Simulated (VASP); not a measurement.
# Na in VASP: a series of runs, part 2 of 2

VASP 6.6.1. The steps go on from the part before.

## Step 3: Single point, PBE (equal xx and yy strain of +1 %)

Input file INCAR:

```
  PREC = Accurate
  ENCUT = 520
  EDIFF = 1E-6
  ISMEAR = -1
  SIGMA = 0.05
  LREAL = False
  LASPH = True
  NELM = 80
  ALGO = Normal
  ISIF = 2
  LWAVE = False
  LCHARG = False
  GGA = PE
  NBANDS = 10
```

Input file KPOINTS:

```
regular mesh
0
Gamma
  12 12 12
```

Input file POSCAR:

```
Na
1.0
   -2.1386750000      2.1386750000      2.1175000000
    2.1386750000     -2.1386750000      2.1175000000
    2.1386750000      2.1386750000     -2.1175000000
Na
1
Direct
    0.0000000000      0.0000000000      0.0000000000
```

Potentials or basis: VASP PAW PBE potentials, release 64 (Na_pv).

Command:

```sh
$ cat potpaw_PBE.64/Na_pv/POTCAR > POTCAR
$ mpirun -np 1 vasp_std > vasp.out
```

OUTCAR:

```text
PREC = Accurate
   ENCUT = 520
   EDIFF = 1E-6
   ISMEAR = -1
   LREAL = False
   LASPH = True
   NELM = 80
   ISIF = 2
   GGA = PE

 ion  position               nearest neighbor table
   1  0.000  0.000  0.000-

  LATTYP: Found a body centered tetragonal cell.
 ALAT       =     4.2773500000
 C/A-ratio  =     0.9900990099

  Lattice vectors:

 A1 = (  -2.1386750000,   2.1386750000,   2.1175000000)
 A2 = (   2.1386750000,  -2.1386750000,   2.1175000000)
 A3 = (   2.1386750000,   2.1386750000,  -2.1175000000)

Analysis of symmetry for initial positions (statically):
=====================================================================
 Subroutine PRICEL returns:
 Original cell was already a primitive cell.

 Routine SETGRP: Setting up the symmetry group for a
 body centered tetragonal supercell.

 Subroutine GETGRP returns: Found 16 space group operations
 (whereof 16 operations were pure point group operations)
 out of a pool of 16 trial point group operations.

[... 162 lines left out ...]
 cond. band min:       0.2278760834   @ k =   0.5000   0.3333   0.0000
 fundamental gap:      0.0585573870
 Fermi energy:         0.1713818104

 k-point     1 :       0.0000    0.0000    0.0000
  band No.  band energies     occupation
      1     -24.7318      2.00000
      2     -24.7317      2.00000
      3     -24.7317      2.00000
      4      -2.9813      2.00000
      5      11.5569      0.00000
      6      11.7041      0.00000
      7      11.7041      0.00000
      8      12.5586      0.00000
      9      12.7039      0.00000
     10      13.1151      0.00000
[... 287 lines left out ...]
 k-point    24 :      -0.4167    0.1667    0.0000
  band No.  band energies     occupation
      1     -24.7547      2.00000
      2     -24.7407      2.00000
      3     -24.7339      2.00000
      4      -0.7740      2.00000
      5       4.5491      0.00000
      6       5.9295      0.00000
      7       8.6908      0.00000
      8      11.0229      0.00000
      9      12.6487      0.00000
     10      13.9457      0.00000

 [... further k-points ...]

------------------------ aborting loop because EDIFF is reached ----------------------------------------

  FORCE on cell =-STRESS in cart. coord.  units (eV):
  Direction    XX          YY          ZZ          XY          YZ          ZX
  --------------------------------------------------------------------------------------
  -------------------------------------------------------------------------------------
  Total       -0.0821289     -0.0821289     -0.0908585      0.0000000     -0.0000000      0.0000000
  in kB       -3.3965136     -3.3965136     -3.7575374      0.0000000     -0.0000000      0.0000000
  external PRESSURE =      -3.5168549 kB  Pullay stress =       0.0000000 kB

 VOLUME and BASIS-vectors are now :
 -----------------------------------------------------------------------------
  energy-cutoff  :      520.00
  volume of cell :       38.74
      direct lattice vectors                 reciprocal lattice vectors
    -2.138675000  2.138675000  2.117500000     0.000000000  0.233789613  0.236127509
     2.138675000 -2.138675000  2.117500000     0.233789613  0.000000000  0.236127509
     2.138675000  2.138675000 -2.117500000     0.233789613  0.233789613  0.000000000

 POSITION                                       TOTAL-FORCE (eV/Angst)
 -----------------------------------------------------------------------------------
      0.00000      0.00000      0.00000        -0.000000      0.000000      0.000000
 -----------------------------------------------------------------------------------
    total drift:                               -0.000000     -0.000000     -0.000000

  FREE ENERGIE OF THE ION-ELECTRON SYSTEM (eV)
  ---------------------------------------------------
  free  energy   TOTEN  =        -1.3094851729 eV

  energy  without entropy=       -1.3041052141  energy(sigma->0) =       -1.30679519
```

Wall time 25 s (1 thread of Intel Xeon Platinum 8488C (Sapphire Rapids), shared host); peak memory 0.18 GiB.

What came out:

```
Free energy            : -1.3095 eV
Pressure               : -0.4 GPa
Band gap on the k mesh : zero (an odd number of electrons rules out a gap without spin polarisation)
```

Caveat: the cell differs from its parent crystal (equal xx and yy strain of +1 %).

## Step 4: Single point, PBE (equal xx and yy strain of +3 %)

Input file INCAR:

```
ALGO     = Normal         # electronic algorithm
EDIFF    = 1E-7           # SCF threshold, eV
ENCUT    = 520            # plane-wave cutoff, eV
GGA      = PE             # functional
ISIF     = 2              # what is computed and relaxed
ISMEAR   = -1             # smearing method
LASPH    = T              # aspherical terms in the spheres
LCHARG   = F              # write CHGCAR
LREAL    = F              # projectors in reciprocal space
LWAVE    = F              # write WAVECAR
NBANDS   = 10             # bands
NELM     = 80             # most SCF steps
PREC     = Accurate       # precision mode
SIGMA    = 0.05           # smearing width, eV
```

Input file KPOINTS:

```
k-points
0
Gamma
  12 12 12
```

Input file POSCAR:

```
Na
1.0
   -2.1810250000      2.1810250000      2.1175000000
    2.1810250000     -2.1810250000      2.1175000000
    2.1810250000      2.1810250000     -2.1175000000
Na
1
Direct
    0.0000000000      0.0000000000      0.0000000000
```

Command:

```sh
$ cat potpaw_PBE.64/Na_pv/POTCAR > POTCAR
$ mpirun -np 1 vasp_std > vasp.out
```

It took 31 s on 1 thread of Intel Xeon Platinum 8488C (Sapphire Rapids), shared host; peak memory 0.18 GiB.

Results (log left out):

```yaml
Free_energy: -1.3054 eV
Pressure: -0.6 GPa
Band_gap_on_the_k_mesh: zero (an odd number of electrons rules out a gap without spin polarisation)
```

Stress tensor (GPa, compression positive):
```
-0.54  0.00  0.00
 0.00 -0.54  0.00
 0.00  0.00 -0.63
```

Levels at points of the mesh, in eV from the Fermi level:
| k point | band 1 | band 2 | band 3 | band 4 | band 5 | band 6 | band 7 | band 8 | band 9 |
| --- | --- | --- | --- | --- | --- | --- | --- | --- | --- |
| (0.00, 0.00, 0.00) | -24.94 | -24.94 | -24.94 | -3.08 | 10.95 | 11.38 | 11.38 | 11.98 | 12.40 |
| (0.50, 0.00, 0.00) | -24.97 | -24.95 | -24.94 | 0.80 | 1.20 | 7.78 | 8.52 | 8.70 | 9.72 |
| (0.50, 0.50, 0.00) | -24.97 | -24.95 | -24.94 | 0.70 | 1.07 | 8.14 | 8.88 | 9.07 | 9.92 |
| (0.50, 0.50, 0.50) | -24.96 | -24.96 | -24.96 | 4.30 | 4.49 | 4.49 | 4.52 | 4.98 | 7.08 |

Caveat: the cell differs from its parent crystal (equal xx and yy strain of +3 %).

## Step 5: Single point, PBE (equal xy, yz and zx shear strains of -3 %)

Input file INCAR:

```
  PREC = Accurate
  ENCUT = 520
  EDIFF = 1E-7
  ISMEAR = -1
  SIGMA = 0.05
  LREAL = F
  LASPH = T
  NELM = 60
  ALGO = Normal
  ISIF = 2
  LWAVE = F
  LCHARG = F
  GGA = PE
  NBANDS = 10
```

Input file KPOINTS:

```
Automatic mesh
0
Gamma
  12 12 12
```

Input file POSCAR:

```
Na
1.0
   -2.1810250000      2.1175000000      2.1175000000
    2.1175000000     -2.1810250000      2.1175000000
    2.1175000000      2.1175000000     -2.1810250000
Na
1
Direct
    0.0000000000      0.0000000000      0.0000000000
```

Command:

```sh
$ cat potpaw_PBE.64/Na_pv/POTCAR > POTCAR
$ mpirun -np 1 vasp_std > vasp.out
```

It took 37 s on 1 thread of Intel Xeon Platinum 8488C (Sapphire Rapids), shared host; peak memory 0.19 GiB.

It converged, with:

* Free energy: -1.3092 eV
* Pressure: -0.2 GPa
* Band gap on the k mesh: zero (an odd number of electrons rules out a gap without spin polarisation)

Stress tensor (GPa, compression positive):
```
-0.19  0.15  0.15
 0.15 -0.19  0.15
 0.15  0.15 -0.19
```

Levels at points of the mesh, in eV from the Fermi level:
```
           k point  band 1  band 2  band 3  band 4  band 5  band 6
(0.00, 0.00, 0.00)  -24.89  -24.89  -24.89   -3.20   11.46   11.49
(0.50, 0.00, 0.00)  -24.93  -24.90  -24.89    0.90    1.37    8.07
(0.50, 0.50, 0.00)  -24.92  -24.90  -24.89    0.68    1.09    8.14
(0.50, 0.50, 0.50)  -24.92  -24.91  -24.91    4.52    4.52    4.79
```

Caveat: the cell differs from its parent crystal (equal xy, yz and zx shear strains of -3 %).

## Step 6: Summary

```tsv
cell	gap on the mesh (eV)	pressure (GPa)
a = 3.619 Å, angles 110.0, 110.0, 108.4°, 1 atom	none	0.1
a = 3.692 Å, angles 109.2, 109.2, 110.0°, 1 atom	none	-0.4
a = 3.741 Å, angles 108.7, 108.7, 111.1°, 1 atom	none	-0.6
a = 3.705 Å, angles 110.3°, 1 atom	none	-0.2
```

Alike in all rows: task single point; level PBE; potentials or basis VASP PAW PBE potentials, release 64 (Na_pv); no spin polarisation; k mesh 12 × 12 × 12; cutoff (eV) 520; smearing fermi-dirac 0.05 eV.

Total energies depend on the potentials used, so only differences within one code and one set of settings carry meaning.

The gap in the log of VASP goes by the Fermi energy; the results here count the filled bands.